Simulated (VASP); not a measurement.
Input of a VASP 6.6.1 run:

INCAR

```
PREC = Accurate ; ENCUT = 520
EDIFF = 1E-6 ; ISMEAR = 0
SIGMA = 0.02 ; LREAL = F
LASPH = T ; NELM = 60
ALGO = Normal ; ISIF = 2
LWAVE = F ; LCHARG = T
GGA = PE ; LELF = T
LVHAR = T ; NBANDS = 46
```

The input KPOINTS:

```
Automatic mesh
0
Gamma
  10 10 10
```

The input POSCAR:

```
Ga4As3P
1.0
   -2.8421353562      2.8421353562      5.6824531752
    2.8421353562     -2.8421353562      5.6824531752
    2.8421353562      2.8421353562     -5.6824531752
Ga P As
4 1 3
Direct
    0.1207063913      0.1207063913      0.4868162962
    0.6338900951      0.6338900951      0.5131837038
    0.3661099049      0.8792936087      0.0000000000
    0.8792936087      0.3661099049      0.0000000000
    0.0000000000      0.0000000000      0.0000000000
    0.2500000000      0.7500000000      0.5000000000
    0.7500000000      0.2500000000      0.5000000000
    0.5000000000      0.5000000000      0.0000000000
```

Potentials or basis: VASP PAW PBE potentials, release 64 (Ga_d, P, As).

Launch:

```bash
$ cat potpaw_PBE.64/Ga_d/POTCAR potpaw_PBE.64/P/POTCAR potpaw_PBE.64/As/POTCAR > POTCAR
$ mpirun -np 1 vasp_std > vasp.out
```

(1) What does it give for the pressure?

(2) What does it give for the largest force?

(3) Predict the band gap on the k mesh.

Answers

(1) 0.2 GPa.

(2) 0.012 eV/Å.

(3) 0.50 eV.

Caveat: semilocal functionals underestimate gaps, and a narrow one can read as zero.

The PBE single point behind this (8 atoms in its input) took 28 min on one MPI rank of virtual AMD Turin. The host was shared, so the time is rough.
